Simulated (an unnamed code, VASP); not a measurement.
# Mg in VASP and in the unnamed code

```xyz
2
Lattice="-2.5392 2.5392 1.3569 2.5392 -2.5392 1.3569 2.5392 2.5392 -1.3569" Properties=species:S:1:pos:R:3 pbc="T T T"
Mg    0.0000   -1.2696   -0.3392
Mg    0.0000    1.2696    0.3392
```

Change from the starting cell: volume scaled by 0.68, LAPW.

Alike in both runs: task single point; functional PBE; k mesh 16 × 16 × 16; occupations fermi-dirac, width 0.05 eV; no spin polarisation.

|  | VASP | unnamed code |
| --- | --- | --- |
| version | VASP 6.6.1 | unnamed code |
| potentials or method | VASP PAW PBE potentials, release 64 (Mg), cutoff 520 eV | all-electron LAPW, scalar-relativistic |

|  | VASP | unnamed code | unnamed code less VASP |
| --- | --- | --- | --- |
| pressure (GPa) | 21.1 | 21.0 | -0.09 |

The unnamed code ran all-electron here, and VASP with PAW potentials.

How long it took:

- unnamed code: 22 s of wall time on 1 thread of an Arm Neoverse V1, started by `dft run input.yaml --threads 1 --pin off --max-ram 2048MiB --backend cpu --events-out ev --progress --plain --runs-dir out`.

Each time is that of a single run on a host shared with other jobs, which can slow it. A time includes anything else that the run computed. The unnamed code was a development build. These times show the scale of the cost.
